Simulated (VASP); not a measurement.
Here is a VASP 6.6.1 calculation.

The input POSCAR:

```
Cu
1.0
    2.5340966698      0.0000000000      0.0000000000
   -1.2670483349      2.1945920917      0.0000000000
    0.0000000000      0.0000000000      4.1125710000
Cu
2
Direct
    0.6666666667      0.3333333333      0.7500000000
    0.3333333333      0.6666666667      0.2500000000
```

Contents of INCAR.step1:

```
  PREC = Accurate
  ENCUT = 520
  EDIFF = 1E-5
  ISMEAR = -1
  SIGMA = 0.05
  LREAL = F
  LASPH = T
  NELM = 60
  ALGO = Normal
  ISIF = 2
  LWAVE = T
  LCHARG = F
  GGA = PE
  NBANDS = 18
```

INCAR.step2

```
  PREC = Accurate
  ENCUT = 520
  EDIFF = 1E-6
  ISMEAR = -1
  SIGMA = 0.05
  LREAL = F
  LASPH = T
  NELM = 60
  ALGO = Normal
  ISIF = 2
  LWAVE = F
  LCHARG = F
  GGA = PE
  LHFCALC = T
  AEXX = 0.25
  PRECFOCK = Normal
  ISTART = 1
  NBANDS = 18
```

KPOINTS

```
Automatic mesh
0
Gamma
  8 8 4
```

Potentials or basis: VASP PAW PBE potentials, release 64 (Cu).

Run with:

```sh
$ cat potpaw_PBE.64/Cu/POTCAR > POTCAR
$ cp INCAR.step1 INCAR
$ mpirun -np 1 vasp_std > vasp.out
$ cp INCAR.step2 INCAR
$ mpirun -np 1 vasp_std > vasp.out
```

Q: Predict the pressure.

A: 7.6 GPa.

Q: Estimate the band gap on the k mesh.

A: Zero (bands 11 and 12 overlap by 7.69 eV).

Stress tensor (GPa, compression positive):
```
9.82 0.00 0.00
0.00 9.82 0.00
0.00 0.00 3.30
```

Caveat: the k points lie up to 0.38 Å⁻¹ apart, too coarse for converged energies and pressures of a metal; the PAW data sets were made with another functional, which shifts forces and pressure a little.

Run time: the PBE0 single point behind this (2 atoms in its input) took 1.8 h of wall time on one MPI rank of virtual AMD Turin. The host was shared with other jobs, which can slow a run.
